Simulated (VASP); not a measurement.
# CsPbCl3 (Pm-3m) in VASP: relaxation of cell and atoms with PBE

Aim: the relaxation of cell and atoms of CsPbCl3 with PBE.

All numbers are computed with VASP 6.6.1; they aren't measurements. Logs are shortened: lines on timing, memory, paths and dates and some standing lists are left out, and cuts for length are marked.

## Step 1: The cell of the first run

The structure is cubic, space group Pm-3m (No. 221). The conventional cell has a = 5.533 Å, b = 5.533 Å, c = 5.533 Å, α = 90.00°, β = 90.00°, γ = 90.00°. Pb (site symmetry m-3m) has 6 Cl at 2.77 Å within 3.6 Å. Within 5.1 Å of Cs (site symmetry m-3m) lie 12 Cl at 3.91 Å and 8 Pb at 4.79 Å. Cl (site symmetry 4/mmm) has 2 Pb at 2.77 Å within 3.6 Å.

## Step 2: Relaxation of cell and atoms, PBE, target pressure 20 GPa, at which the enthalpy is minimised

File INCAR:

```
PREC     = Accurate       # precision mode
ENCUT    = 500            # plane-wave cutoff, eV
EDIFF    = 1E-7           # SCF threshold, eV
ISMEAR   = -1             # smearing method
SIGMA    = 0.1            # smearing width, eV
LREAL    = False          # projectors in reciprocal space
LASPH    = True           # aspherical terms in the spheres
NELM     = 120            # most SCF steps
ALGO     = Normal         # electronic algorithm
ISIF     = 3              # what is computed and relaxed
LWAVE    = False          # write WAVECAR
LCHARG   = False          # write CHGCAR
GGA      = PE             # functional
IBRION   = 2              # ionic algorithm
NSW      = 60             # ionic steps
EDIFFG   = -0.03          # ionic threshold
PSTRESS  = 200.0        
GGA_COMPAT= False        
NELMIN   = 4
```

File KPOINTS:

```
regular mesh
0
Gamma
  5 5 5
```

File POSCAR:

```
CsPbCl3
1.0
    5.5330120000      0.0000000000      0.0000000000
    0.0000000000      5.5330120000      0.0000000000
    0.0000000000      0.0000000000      5.5330120000
Pb Cs Cl
1 1 3
Direct
    0.5000000000      0.5000000000      0.5000000000
    0.0000000000      0.0000000000      0.0000000000
    0.0000000000      0.5000000000      0.5000000000
    0.5000000000      0.0000000000      0.5000000000
    0.5000000000      0.5000000000      0.0000000000
```

Potentials or basis: VASP PAW PBE potentials, release 64 (Pb_d, Cs_sv, Cl).

Launch:

```sh
cat potpaw_PBE.64/Pb_d/POTCAR potpaw_PBE.64/Cs_sv/POTCAR potpaw_PBE.64/Cl/POTCAR > POTCAR
mpirun -np 1 vasp_std > vasp.out
```

OUTCAR:

```text
PREC = Accurate
   ENCUT = 500
   EDIFF = 1E-7
   ISMEAR = -1
   LREAL = False
   LASPH = True
   NELM = 120
   ISIF = 3
   GGA = PE
   IBRION = 2
   NSW = 60
   EDIFFG = -0.03
   PSTRESS = 200.0
   NELMIN = 4

 ion  position               nearest neighbor table
   1  0.500  0.500  0.500-   3 2.77   4 2.77   5 2.77   5 2.77   4 2.77   3 2.77
   2  0.000  0.000  0.000-
   3  0.000  0.500  0.500-   1 2.77   1 2.77
   4  0.500  0.000  0.500-   1 2.77   1 2.77
   5  0.500  0.500  0.000-   1 2.77   1 2.77

  LATTYP: Found a simple cubic cell.
 ALAT       =     5.5330120000

  Lattice vectors:

 A1 = (   5.5330120000,   0.0000000000,   0.0000000000)
 A2 = (   0.0000000000,   5.5330120000,   0.0000000000)
 A3 = (   0.0000000000,   0.0000000000,   5.5330120000)

Analysis of symmetry for initial positions (statically):
=====================================================================
 Subroutine PRICEL returns:
 Original cell was already a primitive cell.

 Routine SETGRP: Setting up the symmetry group for a
 simple cubic supercell.

 Subroutine GETGRP returns: Found 48 space group operations
 (whereof 48 operations were pure point group operations)
 out of a pool of 48 trial point group operations.

The static configuration has the point symmetry O_h .

Analysis of symmetry for dynamics (positions and initial velocities):
=====================================================================
 Subroutine PRICEL returns:
 Original cell was already a primitive cell.

 Routine SETGRP: Setting up the symmetry group for a
 simple cubic supercell.

 Subroutine GETGRP returns: Found 48 space group operations
 (whereof 48 operations were pure point group operations)
 out of a pool of 48 trial point group operations.

The dynamic configuration has the point symmetry O_h .

 Subroutine INISYM returns: Found 48 space group operations
 (whereof 48 operations are pure point group operations),
 and found     1 'primitive' translations

----------------------------------------------------------------------------------------

                                     Primitive cell

  volume of cell :     169.3889

  direct lattice vectors                    reciprocal lattice vectors
     5.533012000  0.000000000  0.000000000     0.180733387  0.000000000  0.000000000
     0.000000000  5.533012000  0.000000000     0.000000000  0.180733387  0.000000000
     0.000000000  0.000000000  5.533012000     0.000000000  0.000000000  0.180733387

  length of vectors
     5.533012000  5.533012000  5.533012000     0.180733387  0.180733387  0.180733387

  position of ions in fractional coordinates (direct lattice)
     0.500000000  0.500000000  0.500000000
     0.000000000  0.000000000  0.000000000
     0.000000000  0.500000000  0.500000000
     0.500000000  0.000000000  0.500000000
     0.500000000  0.500000000  0.000000000

  ion indices of the primitive-cell ions
   primitive index   ion index
                 1           1
                 2           2
                 3           3
                 4           4
                 5           5

----------------------------------------------------------------------------------------

 KPOINTS: regular mesh

Automatic generation of k-mesh.
 Grid dimensions read from file:
 generate k-points for:    5    5    5

 Generating k-lattice:

  Cartesian coordinates                     Fractional coordinates (reciprocal lattice)
     0.036146677  0.000000000  0.000000000     0.200000000  0.000000000  0.000000000
     0.000000000  0.036146677  0.000000000     0.000000000  0.200000000  0.000000000
     0.000000000  0.000000000  0.036146677     0.000000000  0.000000000  0.200000000

  Length of vectors
     0.036146677  0.036146677  0.036146677

  Shift w.r.t. Gamma in fractional coordinates (k-lattice)
     0.000000000  0.000000000  0.000000000

 Subroutine IBZKPT returns following result:
 ===========================================

 Found     10 irreducible k-points:

 Following reciprocal coordinates:
            Coordinates               Weight
  0.000000  0.000000  0.000000      1.000000
  0.200000  0.000000  0.000000      6.000000
  0.400000  0.000000  0.000000      6.000000
  0.200000  0.200000  0.000000     12.000000
  0.400000  0.200000  0.000000     24.000000
  0.400000  0.400000  0.000000     12.000000
  0.200000  0.200000  0.200000      8.000000
  0.400000  0.200000  0.200000     24.000000
  0.400000  0.400000  0.200000     24.000000
  0.400000  0.400000  0.400000      8.000000
   k-points           NKPTS =     10   k-points in BZ     NKDIM =     10   number of bands    NBANDS=     26
   number of dos      NEDOS =    301   number of ions     NIONS =      5
   total plane-waves  NPLWV =  64000
   dimension x,y,z NGX =    40 NGY =   40 NGZ =   40
   dimension x,y,z NGXF=    80 NGYF=   80 NGZF=   80
   ions per type =               1   1   3
   NGX,Y,Z   is equivalent  to a cutoff of  12.02, 12.02, 12.02 a.u.
   NGXF,Y,Z  is equivalent  to a cutoff of  24.04, 24.04, 24.04 a.u.
 SYSTEM =  unknown system
   PREC   = accura    normal or accurate (medium, high low for compatibility)
   ISTART =      0    job   : 0-new  1-cont  2-samecut
   ICHARG =      2    charge: 1-file 2-atom 10-const
   ISPIN  =      1    spin polarized calculation?
   LNONCOLLINEAR =      F non collinear calculations
   LSORBIT =      F    spin-orbit coupling
   LASPH  =      T    aspherical Exc in radial PAW
   ENCUT  =  500.0 eV  36.75 Ry    6.06 a.u.  10.09 10.09 10.09*2*pi/ulx,y,z
   NELM   =    120;   NELMIN=  4; NELMDL= -5     # of ELM steps
   EDIFF  = 0.1E-06   stopping-criterion for ELM
   LREAL  =      F    real-space projection
   EDIFFG = -.3E-01   stopping-criterion for IOM
   NSW    =     60    number of steps for IOM
   IBRION =      2    ionic relax: 0-MD 1-quasi-New 2-CG
   NFREE  =      1    steps in history (QN), initial steepest desc. (CG)
   ISIF   =      3    stress and relaxation
   ISYM   =      2    0-nonsym 1-usesym 2-fastsym
   POTIM  = 0.5000    time-step for ionic-motion
   TEBEG  =    0.0;   TEEND  =   0.0 temperature during run
   PSTRESS=  200.0 pullay stress
   NELECT =      44.0000    total number of electrons
   NUPDOWN=      -1.0000    fix difference up-down
   EMIN   =  10.00;   EMAX   =-10.00  energy-range for DOS
   EFERMI =   0.00;   METHOD = LEGACY
   ISMEAR =    -1;   SIGMA  =   0.10  broadening in eV -4-tet -1-fermi 0-gaus
   EFERMI_NEDOS =   21; number of points for ismear=-14 and -15
   IALGO  =     38    algorithm
   IMIX   =      4    mixing-type and parameters
     AMIX     =   0.40;   BMIX     =  1.00
     AMIX_MAG =   1.60;   BMIX_MAG =  1.00
  volume/ion in A,a.u.               =      33.88       228.62
  Fermi-wavevector in a.u.,A,eV,Ry     =   1.044554  1.973920 14.845214  1.091092
  Thomas-Fermi vector in A             =   2.179311
   LORBIT       =      0    0 simple, 1 ext, 2 COOP (PROOUT), +10 PAW based schemes
   GGA     = PE    functional components
   LHFCALC =     F    Hartree Fock is set to
   AEXX    =    0.0000 exact exchange contribution
   IVDW    =     0    specifies the selected vdW correction
   LEPSILON=     F    determine dielectric tensor
   LRPA    =     F    only Hartree local field effects (RPA)
 conjugate gradient relaxation of ions
 non-spin polarized calculation
  energy-cutoff  :      500.00
  volume of cell :      169.39
 maximum number of plane-waves:      4337
   NGX = 21   NGY = 21   NGZ = 21

--------------------------------------- Ionic step        1  -------------------------------------------

 number of electron      43.9999986 magnetization

 Free energy of the ion-electron system (eV)
  ---------------------------------------------------
  ext. energy  EPLUGINS =         0.00000000
  ---------------------------------------------------
  free energy    TOTEN  =       -17.40956448 eV

  energy without entropy =      -17.40956412  energy(sigma->0) =      -17.40956430

 E-fermi :   3.0502     XC(G=0):  -7.9892

 val. band max:        1.6559355744   @ k =   0.4000   0.4000   0.4000
 cond. band min:       4.5254704707   @ k =   0.4000   0.4000   0.4000
 fundamental gap:      2.8695348963
 Fermi energy:         3.0502318949

 k-point     1 :       0.0000    0.0000    0.0000
  band No.  band energies     occupation
      1     -19.2715      2.00000
      2     -14.7121      2.00000
      3     -14.7121      2.00000
      4     -14.3992      2.00000
      5     -14.3992      2.00000
      6     -14.3992      2.00000
[... 18 lines left out ...]
     25       6.3049      0.00000
     26       7.2440      0.00000
[... 701 lines left out ...]
 POSITION                                       TOTAL-FORCE (eV/Angst)
 -----------------------------------------------------------------------------------
      2.52628      2.52628      2.52628         0.000000      0.000000      0.000000
      0.00000      0.00000      0.00000        -0.000000     -0.000000      0.000000
      0.00000      2.52628      2.52628        -0.000000     -0.000000      0.000000
      2.52628      0.00000      2.52628        -0.000000     -0.000000      0.000000
      2.52628      2.52628      0.00000        -0.000000     -0.000000      0.000000
 -----------------------------------------------------------------------------------
    total drift:                               -0.000000      0.000000     -0.000000

  FREE ENERGIE OF THE ION-ELECTRON SYSTEM (eV)
  ---------------------------------------------------
  free  energy   TOTEN  =       -15.0083651498 eV

  energy  without entropy=      -15.0083469843  energy(sigma->0) =      -15.00835607

  enthalpy is  TOTEN    =         1.0926951803 eV   P V=       16.1010603301

--------------------------------------- Ionic step        5  -------------------------------------------

 number of electron      44.0000007 magnetization

 Free energy of the ion-electron system (eV)
  ---------------------------------------------------
  ext. energy  EPLUGINS =         0.00000000
  ---------------------------------------------------
  free energy    TOTEN  =       -14.91721505 eV

  energy without entropy =      -14.91719524  energy(sigma->0) =      -14.91720515

 E-fermi :   6.4024     XC(G=0):  -9.2828

 val. band max:        5.4463088675   @ k =   0.4000   0.4000   0.4000
 cond. band min:       7.4280811292   @ k =   0.4000   0.4000   0.4000
 fundamental gap:      1.9817722617
 Fermi energy:         6.4024064931

 k-point     1 :       0.0000    0.0000    0.0000
  band No.  band energies     occupation
      1     -16.8893      2.00000
      2     -12.8213      2.00000
      3     -12.8213      2.00000
      4     -12.2915      2.00000
      5     -11.6677      2.00000
      6     -11.6677      2.00000
[... 18 lines left out ...]
     25       8.1464      0.00000
     26       9.1824      0.00000
[... 272 lines left out ...]
 VOLUME and BASIS-vectors are now :
 -----------------------------------------------------------------------------
  energy-cutoff  :      500.00
  volume of cell :      128.25
      direct lattice vectors                 reciprocal lattice vectors
     5.042953429  0.000000000  0.000000000     0.198296497 -0.000000000  0.000000000
     0.000000000  5.042953429  0.000000000    -0.000000000  0.198296497  0.000000000
    -0.000000000 -0.000000000  5.042953429    -0.000000000 -0.000000000  0.198296497

 POSITION                                       TOTAL-FORCE (eV/Angst)
 -----------------------------------------------------------------------------------
      2.52148      2.52148      2.52148         0.000000      0.000000      0.000000
      0.00000      0.00000      0.00000        -0.000000     -0.000000      0.000000
      0.00000      2.52148      2.52148        -0.000000     -0.000000      0.000000
      2.52148      0.00000      2.52148        -0.000000     -0.000000      0.000000
      2.52148      2.52148      0.00000        -0.000000     -0.000000      0.000000
 -----------------------------------------------------------------------------------
    total drift:                                0.000000      0.000000     -0.000000

  FREE ENERGIE OF THE ION-ELECTRON SYSTEM (eV)
  ---------------------------------------------------
  free  energy   TOTEN  =       -14.9172150533 eV

  energy  without entropy=      -14.9171952430  energy(sigma->0) =      -14.91720515

  enthalpy is  TOTEN    =         1.0921565663 eV   P V=       16.0093716196

 reached required accuracy - stopping structural energy minimisation
```

Run time: 3.8 min. Hardware: 1 thread of Intel Xeon (Emerald Rapids), shared host; peak memory 0.27 GiB.

What came out:

```
Free energy                                                : -14.9172 eV
Relaxed volume                                             : 25.65 Å³/atom
Relaxed cell                                               : a = 5.043 Å, b = 5.043 Å, c = 5.043 Å, α = 90.00°, β = 90.00°, γ = 90.00°
Space group after relaxing (to 0.1 Å)                      : Pm-3m (No. 221)
Energy change on relaxing (the run minimises the enthalpy) : +498.5 meV/atom
Ionic steps                                                : 5
Pressure after relaxing                                    : 20.2 GPa
Band gap on the k mesh                                     : 1.98 eV
```

Step by step:
```csv
step,energy change (eV),largest force (eV/Å),pressure (GPa),volume (Å³)
1,0.0000,0.0000,2.92,169.39
2,10.5705,0.0000,68.21,95.37
3,2.1961,0.0000,18.36,130.72
4,2.4012,0.0000,19.61,128.98
5,2.4924,0.0000,20.16,128.25
```

Final structure:
```xyz
5
Lattice="5.0430 0.0000 0.0000 0.0000 5.0430 0.0000 0.0000 0.0000 5.0430" Properties=species:S:1:pos:R:3 pbc="T T T"
Pb    2.5215    2.5215    2.5215
Cs    0.0000    0.0000    0.0000
Cl    0.0000    2.5215    2.5215
Cl    2.5215    0.0000    2.5215
Cl    2.5215    2.5215    0.0000
```

Levels at points of the mesh, in eV from the valence-band top:
```csv
k point,band 18,band 19,band 20,band 21,band 22,band 23,band 24,band 25,band 26
"(0.00, 0.00, 0.00)",-4.46,-4.46,-4.09,-4.09,-4.09,2.64,2.64,2.70,3.74
```

Caveat: the cell is relaxed towards a set pressure, so the run minimises the enthalpy, not the energy; the volume moved by over 15 % at a fixed basis, so the end points are rough; spin-orbit coupling is left out, which moves the levels of the heavy elements; an odd mesh through Γ misses points on the zone boundary, where band edges can lie.
